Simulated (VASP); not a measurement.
TiAl5: single point with PBE

Crystal: TiAl5.

```
Al Ti
1.0
    -3.98978   -3.99150   -0.00203
    -0.00032    3.99385    3.99382
    -4.03551    4.03520   -4.03486
Al Ti
10 2
Direct
  0.00020 0.99856 0.99971
  0.83401 0.16641 0.66597
  0.33398 0.16631 0.66601
  0.66803 0.33458 0.33250
  0.50216 0.50017 0.99980
  0.00014 0.50025 0.99967
  0.83411 0.66643 0.66641
  0.33399 0.66649 0.66590
  0.66802 0.83203 0.33235
  0.16597 0.83218 0.33248
  0.50054 0.99957 0.00333
  0.16708 0.33293 0.32866
```

```json
{"Program": "VASP 6.6.1", "Task": "single point", "Functional": "PBE", "Potentials or basis": "VASP PAW PBE potentials, release 64 (Al, Ti_sv)", "Cutoff": "520 eV", "k mesh": "3 × 3 × 2, shifted", "Occupations": "gaussian, width 0.1 eV", "Spin": "no spin polarisation", "Dipole correction": "no", "Further INCAR settings": "ALGO = Normal; EDIFF = 1e-06; NBANDS = 39; ISYM = 0"}
```

The pressure is 0.0 GPa, the largest force is 0.035 eV/Å and the band gap on the k mesh is zero (bands 27 and 28 overlap by 1.07 eV).

Forces on the atoms (eV/Å):
```
Al   0.016 -0.010 -0.029
Al   0.000  0.000 -0.002
Al   0.000  0.003  0.004
Al  -0.006  0.002  0.013
Al  -0.018 -0.005  0.018
Al   0.012  0.026  0.010
Al   0.004 -0.001  0.003
Al  -0.004 -0.003 -0.008
Al  -0.011 -0.013 -0.003
Al   0.023  0.012 -0.004
Ti  -0.002 -0.017  0.013
Ti  -0.016  0.006 -0.015
```

Stress tensor (GPa, compression positive):
```
 0.04  0.08 -0.06
 0.08 -0.03 -0.02
-0.06 -0.02 -0.03
```

Levels at points of the mesh, in eV from the Fermi level:
```
           k point  band 24  band 25  band 26  band 27  band 28  band 29  band 30  band 31
(0.00, 0.00, 0.25)    -1.54    -1.53    -1.21    -1.21    -1.01     0.35     0.51     0.62
```

Wall time 2.8 min on 1 thread of Intel Xeon 8259CL, with other jobs on the host, peak memory 0.26 GiB.

Caveat: the k points lie up to 0.45 Å⁻¹ apart, too coarse for converged energies and pressures of a metal.
